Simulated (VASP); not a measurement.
# Te (Fm-3m) in VASP: single point with PBEsol

Aim: the single point of Te with PBEsol.

Program: VASP 6.6.1. These are calculated values, not measurements. Logs are shortened: lines on timing, memory, paths and dates and some standing lists are left out, and cuts for length are marked.

### Step 1. The cell of the first run

It takes space group Fm-3m (No. 225, cubic). Conventional cell: a = 5.945 Å, b = 5.945 Å, c = 5.945 Å, α = 90.00°, β = 90.00°, γ = 90.00°. Te (site symmetry m-3m) has 12 Te at 4.20 Å within 5.5 Å.

### Step 2. Single point, PBEsol

INCAR reads:

```
SYSTEM = Te
ALGO = Normal
EDIFF = 1E-6
ENCUT = 500
GGA = PS
GGA_COMPAT = .False.
ISIF = 2
ISMEAR = 1
LASPH = .True.
LCHARG = .True.
LELF = .True.
LREAL = .False.
LVHAR = .True.
LWAVE = .False.
NBANDS = 9
NELM = 120
PREC = Accurate
SIGMA = 0.1
```

KPOINTS reads:

```
k-points
0
Gamma
  5 5 5
  0 0 0
```

POSCAR reads:

```
Te
1.0
    0.0000000000      2.9723950000      2.9723950000
    2.9723950000      0.0000000000      2.9723950000
    2.9723950000      2.9723950000      0.0000000000
Te
1
Direct
    0.5000000000      0.5000000000      0.5000000000
```

Potentials or basis: VASP PAW PBE potentials, release 64 (Te).

Command:

```
> cat potpaw_PBE.64/Te/POTCAR > POTCAR
> mpirun -np 1 vasp_std > vasp.out
```

OUTCAR:

```text
SYSTEM = Te
   EDIFF = 1E-6
   ENCUT = 500
   GGA = PS
   ISIF = 2
   ISMEAR = 1
   LASPH = .True.
   LREAL = .False.
   NELM = 120
   PREC = Accurate

 ion  position               nearest neighbor table
   1  0.500  0.500  0.500-

  LATTYP: Found a face centered cubic cell.
 ALAT       =     5.9447900000

  Lattice vectors:

 A1 = (   0.0000000000,   2.9723950000,   2.9723950000)
 A2 = (   2.9723950000,   0.0000000000,   2.9723950000)
 A3 = (   2.9723950000,   2.9723950000,   0.0000000000)

Analysis of symmetry for initial positions (statically):
=====================================================================
 Subroutine PRICEL returns:
 Original cell was already a primitive cell.

 Routine SETGRP: Setting up the symmetry group for a
 face centered cubic supercell.

 Subroutine GETGRP returns: Found 48 space group operations
 (whereof 48 operations were pure point group operations)
 out of a pool of 48 trial point group operations.

The static configuration has the point symmetry O_h .

Analysis of symmetry for dynamics (positions and initial velocities):
=====================================================================
 Subroutine PRICEL returns:
 Original cell was already a primitive cell.

 Routine SETGRP: Setting up the symmetry group for a
 face centered cubic supercell.

 Subroutine GETGRP returns: Found 48 space group operations
 (whereof 48 operations were pure point group operations)
 out of a pool of 48 trial point group operations.

The dynamic configuration has the point symmetry O_h .

 Subroutine INISYM returns: Found 48 space group operations
 (whereof 48 operations are pure point group operations),
 and found     1 'primitive' translations

----------------------------------------------------------------------------------------

                                     Primitive cell

  volume of cell :      52.5230

  direct lattice vectors                    reciprocal lattice vectors
     0.000000000  2.972395000  2.972395000    -0.168214521  0.168214521  0.168214521
     2.972395000  0.000000000  2.972395000     0.168214521 -0.168214521  0.168214521
     2.972395000  2.972395000  0.000000000     0.168214521  0.168214521 -0.168214521

  length of vectors
     4.203601322  4.203601322  4.203601322     0.291356096  0.291356096  0.291356096

  position of ions in fractional coordinates (direct lattice)
     0.500000000  0.500000000  0.500000000

  ion indices of the primitive-cell ions
   primitive index   ion index
                 1           1

----------------------------------------------------------------------------------------

 KPOINTS: k-points

Automatic generation of k-mesh.
 Grid dimensions read from file:
 generate k-points for:    5    5    5

 Generating k-lattice:

  Cartesian coordinates                     Fractional coordinates (reciprocal lattice)
    -0.033642904  0.033642904  0.033642904     0.200000000  0.000000000  0.000000000
     0.033642904 -0.033642904  0.033642904     0.000000000  0.200000000  0.000000000
     0.033642904  0.033642904 -0.033642904     0.000000000  0.000000000  0.200000000

  Length of vectors
     0.058271219  0.058271219  0.058271219

  Shift w.r.t. Gamma in fractional coordinates (k-lattice)
     0.000000000  0.000000000  0.000000000

 Subroutine IBZKPT returns following result:
 ===========================================

 Found     10 irreducible k-points:

 Following reciprocal coordinates:
            Coordinates               Weight
  0.000000  0.000000  0.000000      1.000000
  0.200000  0.000000  0.000000      8.000000
  0.400000  0.000000  0.000000      8.000000
  0.200000  0.200000  0.000000      6.000000
  0.400000  0.200000  0.000000     24.000000
 -0.400000  0.200000  0.000000     24.000000
 -0.200000  0.200000  0.000000     12.000000
  0.400000  0.400000  0.000000      6.000000
 -0.400000  0.400000  0.000000     12.000000
 -0.400000  0.400000  0.200000     24.000000
   k-points           NKPTS =     10   k-points in BZ     NKDIM =     10   number of bands    NBANDS=      9
   number of dos      NEDOS =    301   number of ions     NIONS =      1
   total plane-waves  NPLWV =  32768
   dimension x,y,z NGX =    32 NGY =   32 NGZ =   32
   dimension x,y,z NGXF=    64 NGYF=   64 NGZF=   64
   ions per type =               1
   NGX,Y,Z   is equivalent  to a cutoff of  12.66, 12.66, 12.66 a.u.
   NGXF,Y,Z  is equivalent  to a cutoff of  25.31, 25.31, 25.31 a.u.
 SYSTEM =  Te
   PREC   = accura    normal or accurate (medium, high low for compatibility)
   ISTART =      0    job   : 0-new  1-cont  2-samecut
   ICHARG =      2    charge: 1-file 2-atom 10-const
   ISPIN  =      1    spin polarized calculation?
   LNONCOLLINEAR =      F non collinear calculations
   LSORBIT =      F    spin-orbit coupling
   LASPH  =      T    aspherical Exc in radial PAW
   ENCUT  =  500.0 eV  36.75 Ry    6.06 a.u.   7.66  7.66  7.66*2*pi/ulx,y,z
   NELM   =    120;   NELMIN=  2; NELMDL= -5     # of ELM steps
   EDIFF  = 0.1E-05   stopping-criterion for ELM
   LREAL  =      F    real-space projection
[... 7 lines left out ...]
   TEBEG  =    0.0;   TEEND  =   0.0 temperature during run
   PSTRESS=    0.0 pullay stress
   NELECT =       6.0000    total number of electrons
   NUPDOWN=      -1.0000    fix difference up-down
   EMIN   =  10.00;   EMAX   =-10.00  energy-range for DOS
   EFERMI =   0.00;   METHOD = LEGACY
   ISMEAR =     1;   SIGMA  =   0.10  broadening in eV -4-tet -1-fermi 0-gaus
   EFERMI_NEDOS =   21; number of points for ismear=-14 and -15
   IALGO  =     38    algorithm
   IMIX   =      4    mixing-type and parameters
     AMIX     =   0.40;   BMIX     =  1.00
     AMIX_MAG =   1.60;   BMIX_MAG =  1.00
  volume/ion in A,a.u.               =      52.52       354.44
  Fermi-wavevector in a.u.,A,eV,Ry     =   0.794344  1.501093  8.585041  0.630983
  Thomas-Fermi vector in A             =   1.900458
   LORBIT       =      0    0 simple, 1 ext, 2 COOP (PROOUT), +10 PAW based schemes
   GGA     = PS    functional components
   LHFCALC =     F    Hartree Fock is set to
   AEXX    =    0.0000 exact exchange contribution
   IVDW    =     0    specifies the selected vdW correction
   LEPSILON=     F    determine dielectric tensor
   LRPA    =     F    only Hartree local field effects (RPA)
 non-spin polarized calculation
 Methfessel and Paxton  Order N= 1 SIGMA  =   0.10
  energy-cutoff  :      500.00
  volume of cell :       52.52
 maximum number of plane-waves:      1363
   NGX = 15   NGY = 15   NGZ = 15

 number of electron       5.9999999 magnetization

 Free energy of the ion-electron system (eV)
  ---------------------------------------------------
  ext. energy  EPLUGINS =         0.00000000
  ---------------------------------------------------
  free energy    TOTEN  =        -1.89866032 eV

  energy without entropy =       -1.89709612  energy(sigma->0) =       -1.89813892

 E-fermi :   1.0382     XC(G=0):  -7.6723

 val. band max:        0.9966833852   @ k =  -0.4000   0.4000   0.0000
 cond. band min:       1.0651963373   @ k =   0.4000   0.2000   0.0000
 fundamental gap:      0.0685129521
 Fermi energy:         1.0382172366

 k-point     1 :       0.0000    0.0000    0.0000
  band No.  band energies     occupation
      1      -9.4680      2.00000
      2       2.1205     -0.00000
      3       2.1205     -0.00000
      4       2.1205     -0.00000
      5       6.3722      0.00000
      6       9.9146      0.00000
      7       9.9146      0.00000
      8       9.9146      0.00000
      9      11.8196      0.00000

 k-point     2 :       0.2000    0.0000    0.0000
  band No.  band energies     occupation
      1      -9.2454      2.00000
      2       0.5834      2.00000
      3       1.9573     -0.00000
      4       1.9573     -0.00000
      5       7.3652      0.00000
      6       9.5064      0.00000
      7      10.2066      0.00000
      8      10.2066      0.00000
      9      11.8906      0.00000

 k-point     3 :       0.4000    0.0000    0.0000
  band No.  band energies     occupation
      1      -8.8231      2.00000
      2      -1.1383      2.00000
      3       1.7238     -0.00000
      4       1.7238     -0.00000
      5       7.0321      0.00000
      6       9.6143      0.00000
      7       9.6143      0.00000
      8      10.9396      0.00000
      9      12.6128      0.00000

 k-point     4 :       0.2000    0.2000    0.0000
  band No.  band energies     occupation
      1      -9.1711      2.00000
      2       0.6803      2.00001
      3       1.5977     -0.00000
      4       1.5977     -0.00000
      5       7.8508      0.00000
      6       8.1770      0.00000
      7      10.2151      0.00000
      8      11.1194      0.00000
      9      11.1194      0.00000

 k-point     5 :       0.4000    0.2000    0.0000
  band No.  band energies     occupation
      1      -8.8060      2.00000
      2      -0.6055      2.00000
      3       1.0652      0.56127
      4       1.3291     -0.00031
      5       7.4550      0.00000
      6       8.5823      0.00000
      7       9.9840      0.00000
      8      11.0735      0.00000
      9      13.4836      0.00000

 k-point     6 :      -0.4000    0.2000    0.0000
  band No.  band energies     occupation
      1      -8.6433      2.00000
      2      -1.0440      2.00000
      3       0.5518      2.00000
      4       1.4721     -0.00000
      5       7.6456      0.00000
      6       8.8597      0.00000
      7      10.4428      0.00000
      8      11.1862      0.00000
      9      13.4856      0.00000

 k-point     7 :      -0.2000    0.2000    0.0000
  band No.  band energies     occupation
      1      -8.9476      2.00000
      2      -0.2416      2.00000
      3       0.9078      2.06919
      4       1.8635     -0.00000
      5       8.5503      0.00000
      6       9.0986      0.00000
      7       9.2957      0.00000
      8      10.5432      0.00000
      9      11.0886      0.00000

 k-point     8 :       0.4000    0.4000    0.0000
  band No.  band energies     occupation
      1      -8.6061      2.00000
      2      -0.8588      2.00000
      3       0.9242      2.06848
      4       0.9242      2.06848
      5       6.2942      0.00000
      6       6.9578      0.00000
      7      12.9745      0.00000
      8      13.7677      0.00000
      9      13.7677      0.00000

 k-point     9 :      -0.4000    0.4000    0.0000
  band No.  band energies     occupation
      1      -8.4993      2.00000
      2      -0.8324      2.00000
      3       0.0821      2.00000
      4       0.9967      1.64025
      5       6.5445      0.00000
      6       8.0779      0.00000
      7      12.1257      0.00000
      8      12.6884      0.00000
      9      13.7382      0.00000

 k-point    10 :      -0.4000    0.4000    0.2000
  band No.  band energies     occupation
      1      -8.5574      2.00000
      2      -0.6526      2.00000
      3       0.0906      2.00000
      4       0.8825      2.05007
      5       7.7315      0.00000
      6       8.8454      0.00000
      7       9.6716      0.00000
      8      11.9053      0.00000
      9      13.8658      0.00000

------------------------ aborting loop because EDIFF is reached ----------------------------------------

  FORCE on cell =-STRESS in cart. coord.  units (eV):
  Direction    XX          YY          ZZ          XY          YZ          ZX
  --------------------------------------------------------------------------------------
  -------------------------------------------------------------------------------------
  Total       -2.5733926     -2.5733926     -2.5733926      0.0000000      0.0000000      0.0000000
  in kB      -78.4995309    -78.4995309    -78.4995309      0.0000000      0.0000000      0.0000000
  external PRESSURE =     -78.4995309 kB  Pullay stress =       0.0000000 kB

 VOLUME and BASIS-vectors are now :
 -----------------------------------------------------------------------------
  energy-cutoff  :      500.00
  volume of cell :       52.52
      direct lattice vectors                 reciprocal lattice vectors
     0.000000000  2.972395000  2.972395000    -0.168214521  0.168214521  0.168214521
     2.972395000  0.000000000  2.972395000     0.168214521 -0.168214521  0.168214521
     2.972395000  2.972395000  0.000000000     0.168214521  0.168214521 -0.168214521

 POSITION                                       TOTAL-FORCE (eV/Angst)
 -----------------------------------------------------------------------------------
      2.97240      2.97240      2.97240         0.000000      0.000000      0.000000
 -----------------------------------------------------------------------------------
    total drift:                               -0.000000     -0.000000      0.000000

  FREE ENERGIE OF THE ION-ELECTRON SYSTEM (eV)
  ---------------------------------------------------
  free  energy   TOTEN  =        -1.8986603153 eV

  energy  without entropy=       -1.8970961170  energy(sigma->0) =       -1.89813892
```

Wall time 9.1 s (1 thread of Intel Xeon 8259CL, shared host); peak memory 0.17 GiB.

Results:

* Free energy: -1.8987 eV
* Pressure: -7.8 GPa
* Band gap on the k mesh: zero (band 3 reaches 2.12 eV, above the bottom of band 4 at 0.88 eV)

Caveat: the k points lie up to 0.37 Å⁻¹ apart; the PAW data sets were made with another functional, which shifts forces and pressure a little; spin-orbit coupling is left out, which moves the levels of the heavy elements.
